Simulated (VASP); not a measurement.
PrYSe3:

```
Pr Y Se
1.0
     3.56462   -4.30684    0.00000
     3.56462    4.30684    0.00000
    -1.45660    0.00000    5.15608
Pr Y Se
1 1 3
Direct
  0.00000 0.00000 0.00000
  0.50000 0.50000 0.50000
  0.50000 0.50000 0.00000
  0.27918 0.72082 0.00000
  0.72082 0.27918 0.00000
```

The cell was generated, and may not be a known phase.

```yaml
Program: VASP 6.6.1
Task: relaxation of cell and atoms
Functional: PBE
Potentials_or_basis: VASP PAW PBE potentials, release 64 (Pr_3, Y_sv, Se), 4f in core
Cutoff: 500 eV
k_mesh: 2 × 2 × 3
Occupations: gaussian, width 0.15 eV
Spin: no spin polarisation
```

At the start: pressure 31.2 GPa; volume 31.66 Å³/atom.

Q: How do energy, volume and symmetry change on relaxing?

A: Over 19 steps the energy falls by 2142.8 meV/atom and the volume is 37.08 Å³/atom (+17.1 %); space group C2/m (No. 12, to 0.1 Å) before and after.

Step by step:
| step | energy change (eV) | largest force (eV/Å) | pressure (GPa) | volume (Å³) |
| --- | --- | --- | --- | --- |
| 1 | 0.0000 | 13.0094 | 31.17 | 158.31 |
| 2 | -7.4839 | 1.3138 | -4.64 | 302.80 |
| 3 | -8.0489 | 1.2239 | -4.53 | 286.96 |
| 4 | -8.4765 | 1.0946 | -4.38 | 274.27 |
| 5 | -10.0301 | 0.4627 | -1.55 | 215.75 |
| 6 | -10.0291 | 0.5886 | -1.08 | 213.08 |
| 7 | -10.0320 | 0.5162 | -1.35 | 214.59 |
| 8 | -10.2236 | 0.3973 | -1.11 | 204.83 |
| 9 | -10.3693 | 0.3651 | 0.92 | 184.78 |
| 10 | -10.3799 | 0.4781 | -0.24 | 192.22 |
| 11 | -10.4988 | 0.4839 | 0.09 | 187.99 |
| 12 | -10.5882 | 0.3916 | 0.85 | 181.98 |
| 13 | -10.5906 | 0.3519 | 1.13 | 180.31 |
| 14 | -10.6610 | 0.3736 | 0.65 | 182.12 |
| 15 | -10.6907 | 0.3867 | 0.16 | 184.60 |
| 16 | -10.6912 | 0.3860 | 0.20 | 184.33 |
| 17 | -10.7001 | 0.2732 | -0.03 | 185.12 |
| 18 | -10.7075 | 0.0533 | -0.47 | 186.72 |
| 19 | -10.7142 | 0.0156 | -0.20 | 185.42 |

Final structure:
```
Pr Y Se
1.0
     3.08672   -5.79075   -0.10597
     3.08672    5.79075   -0.10597
    -1.39950    0.00000    5.23484
Pr Y Se
1 1 3
Direct
  0.00000 0.00000 0.00000
  0.50000 0.50000 0.50000
  0.50000 0.50000 0.00000
  0.24484 0.75516 0.00000
  0.75516 0.24484 0.00000
```

Caveat: the k points lie up to 0.60 Å⁻¹ apart in the final cell, too coarse for converged energies and pressures of a metal; the volume moved by over 15 % at a fixed basis, so the end points are rough; the run has no spin polarisation.

The PBE cell relaxation behind this (5 atoms in its input) took 8.4 min of wall time on one MPI rank of AMD EPYC 7R13 (Zen 3). Launch command: `mpirun -np 1 vasp_std > vasp.out`. The host was shared with other jobs, which can slow a run.
